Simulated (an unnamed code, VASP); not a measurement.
# CuCl: VASP beside the unnamed code

Contents of POSCAR:

```
CuCl
1.0
    1.8942224161      1.0936298218      3.0929521867
   -1.8942224161      1.0936298218      3.0929521867
    0.0000000000     -2.1872596437      3.0929521867
Cu Cl
1 1
Direct
    0.9914879731      0.9914879731      0.9914879731
    0.2415120269      0.2415120269      0.2415120269
```

The input INCAR.step1:

```
SYSTEM = CuCl
ALGO = Normal
EDIFF = 1E-5
ENCUT = 520
GGA = PE
GGA_COMPAT = .FALSE.
ISIF = 2
ISMEAR = 0
LASPH = .TRUE.
LREAL = .FALSE.
LWAVE = .TRUE.
NBANDS = 16
NELM = 120
PREC = Accurate
SIGMA = 0.01
```

Contents of INCAR.step2:

```
SYSTEM = CuCl
AEXX = 0.25
ALGO = Normal
EDIFF = 1E-6
ENCUT = 520
GGA = PE
GGA_COMPAT = .FALSE.
ISIF = 2
ISMEAR = 0
ISTART = 1
LASPH = .TRUE.
LCHARG = .TRUE.
LELF = .TRUE.
LHFCALC = .TRUE.
LREAL = .FALSE.
LVHAR = .TRUE.
LWAVE = .FALSE.
NBANDS = 16
NELM = 120
PREC = Accurate
PRECFOCK = Normal
SIGMA = 0.01
```

Contents of KPOINTS:

```
k-points
0
G
  6 6 6
  0 0 0
```

Input for the unnamed code:

```yaml
crystal:
  lattice:
    - [1.8942224161, 1.0936298218, 3.0929521867]
    - [-1.8942224161, 1.0936298218, 3.0929521867]
    - [0.0, -2.1872596437, 3.0929521867]
  atoms:
    - { symbol: Cu, position: [0.9914879731, 0.9914879731, 0.9914879731] }
    - { symbol: Cl, position: [0.2415120269, 0.2415120269, 0.2415120269] }
kpoints:
  mp_grid: { grid: [6, 6, 6] }
  band_path:
    path:
      - [0.0, 0.0, 0.0]
      - [0.499999999, 0.4999676608, -3.23381e-05]
      - [0.6249919149, 0.6249514923, 0.2499595773]
      - [0.7499757472, 0.3749272415, 0.3749514944]
      - [0.4999838315, 0.4999514933, 0.4999676619]
      - [0.7499838309, 0.4999353248, 0.2499514938]
    npoints: 1
hamiltonian:
  xc: pbe0
scf:
  occupations: { method: fixed }
  n_extra_bands: 4
output:
  forces: true
  stress: true
  eigenvalues: true
```

Alike in both runs: task single point; functional PBE0; k mesh 6 × 6 × 6; no spin polarisation.

|  | VASP | unnamed code |
| --- | --- | --- |
| version | VASP 6.6.1 | unnamed code |
| potentials or method | VASP PAW PBE potentials, release 64 (Cu, Cl) | plane waves, PAW |
| plane-wave cutoff (eV) | 520 | 420 |
| occupations | gaussian, width 0.01 eV | fixed |
| valence electrons in the cell | 18 | 26 |

```tsv
	VASP	unnamed code	unnamed code less VASP
gap on the k mesh at the Fermi level (eV)	3.10	3.12	+0.025
pressure (GPa)	2.2	2.5	+0.30
```

VASP's potentials hold 18 valence electrons a cell and the unnamed code's 26, so a difference there can come from the potentials and not from the codes. The unnamed code's warnings: stress exchange threshold loose, stress scf threshold loose.

Time and hardware:

- unnamed code: 42 s of wall time on 2 threads of an Intel Xeon 6975P-C (Granite Rapids), started by `dft run input.yaml --threads 2 --pin off --max-ram 2211MiB --backend cpu --events-out ev --progress --plain --runs-dir out`.

Each run was timed once on a shared host, so it is rough. A time includes anything else that the run computed. The unnamed code was a development build.
